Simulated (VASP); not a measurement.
A run of VASP 6.6.1 is set up as follows.

File INCAR:

```
SYSTEM = Sr2TiGe5O6
PREC = Accurate
ENCUT = 520
EDIFF = 1E-6
ISMEAR = 0
SIGMA = 0.05
LREAL = .FALSE.
LASPH = .TRUE.
NELM = 120
ALGO = Normal
ISIF = 2
LWAVE = .FALSE.
LCHARG = .FALSE.
GGA = PE
NBANDS = 82
GGA_COMPAT = .FALSE.
```

File KPOINTS:

```
Automatic mesh
0
G
  5 5 2
  0 0 0
```

The input POSCAR:

```
Sr2TiGe5O6
1.0
    4.0740339111      0.0000000000      0.0000000000
    0.0000000000      4.0740339111      0.0000000000
    0.0000000000      0.0000000000     14.6432202833
O Ge Sr Ti
6 5 2 1
Direct
    0.5000000000      0.0000000000      0.0026494149
    0.0000000000      0.5000000000      0.4947200879
    0.0000000000      0.0000000000      0.6106836297
    0.5000000000      0.0000000000      0.7451996854
    0.0000000000      0.5000000000      0.7521698175
    0.0000000000      0.0000000000      0.8866858732
    0.0000000000      0.0000000000      0.0240272614
    0.0000000000      0.5000000000      0.1400673458
    0.5000000000      0.5000000000      0.2486847514
    0.5000000000      1.0000000000      0.3573021571
    0.0000000000      0.0000000000      0.4733422414
    0.5000000000      0.5000000000      0.6172853961
    0.5000000000      0.5000000000      0.8800841067
    0.0000000000      0.0000000000      0.7486847514
```

Potentials or basis: VASP PAW PBE potentials, release 64 (O, Ge_d, Sr_sv, Ti_sv).

Command:

```console
$ cat potpaw_PBE.64/O/POTCAR potpaw_PBE.64/Ge_d/POTCAR potpaw_PBE.64/Sr_sv/POTCAR potpaw_PBE.64/Ti_sv/POTCAR > POTCAR
$ mpirun -np 1 vasp_std > vasp.out
```

Estimate the band gap on the k mesh.

zero (bands 69 and 70 overlap by 0.12 eV).

Estimate the pressure.

-7.9 GPa.

What does it give for the largest force?

0.057 eV/Å.

Forces in eV/Å, atoms in the order of the input:
```
O    0.000  0.000 -0.004
O    0.000  0.000  0.004
O    0.000  0.000 -0.046
O    0.000  0.000 -0.003
O    0.000  0.000  0.003
O    0.000  0.000  0.046
Ge   0.000  0.000  0.057
Ge   0.000  0.000 -0.039
Ge   0.000  0.000  0.000
Ge   0.000  0.000  0.039
Ge   0.000  0.000 -0.057
Sr   0.000  0.000 -0.001
Sr   0.000  0.000  0.001
Ti   0.000  0.000  0.000
```

Run time: the PBE single point behind this (14 atoms in its input) took 9.4 min (wall time) on one MPI rank of Intel Xeon 8481C. The host was shared with other jobs, which can slow a run.
